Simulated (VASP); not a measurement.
Input of a VASP 6.6.1 run:

Contents of INCAR:

```
  ALGO = Normal
  EDIFF = 1E-6
  ENCUT = 600
  GGA = PE
  GGA_COMPAT = F
  ISIF = 2
  ISMEAR = 0
  LASPH = T
  LCHARG = F
  LMAXMIX = 6
  LREAL = F
  LWAVE = F
  NBANDS = 47
  NELM = 200
  PREC = Accurate
  SIGMA = 0.15
```

KPOINTS

```
k-points
0
Gamma
  3 3 2
```

POSCAR

```
LaLu2N3
1.0
    3.6764613244     -0.0000000026      0.0000000000
   -1.8382306600      3.1839089042      0.0000000000
    0.0000000000      0.0000000000     10.1337396064
La Lu N
1 2 3
Direct
    0.0000000000      0.0000000000      0.5000000000
    0.0000000000      0.0000000000      0.8413100933
    0.0000000000      0.0000000000      0.1586899067
    0.5000000000      0.0000000000      0.0000000000
    0.0000000000      0.5000000000      0.0000000000
    0.5000000000      0.5000000000      0.0000000000
```

Potentials or basis: VASP PAW PBE potentials, release 64 (La, Lu, N).

Command:

```console
$ cat potpaw_PBE.64/La/POTCAR potpaw_PBE.64/Lu/POTCAR potpaw_PBE.64/N/POTCAR > POTCAR
$ mpirun -np 1 vasp_std > vasp.out
```

Problem. What does it give for the largest force?

Solution. 0.101 eV/Å.

Problem. Predict the band gap on the k mesh.

Solution. Zero (bands 38 and 39 overlap by 1.06 eV).

Problem. What does it give for the pressure?

Solution. 0.4 GPa.

Forces on the atoms (eV/Å):
```
La   0.000  0.000  0.000
Lu   0.000  0.000 -0.101
Lu   0.000  0.000  0.101
N    0.000  0.000  0.000
N    0.000  0.000  0.000
N    0.000  0.000  0.000
```

Caveat: the k points lie up to 0.66 Å⁻¹ apart, too coarse for converged energies and pressures of a metal; spin-orbit coupling is left out, which moves the levels of the heavy elements.

Run time: the PBE single point behind this (6 atoms in its input) took 77 s on one MPI rank of Intel Xeon 8481C. The host was shared with other jobs.
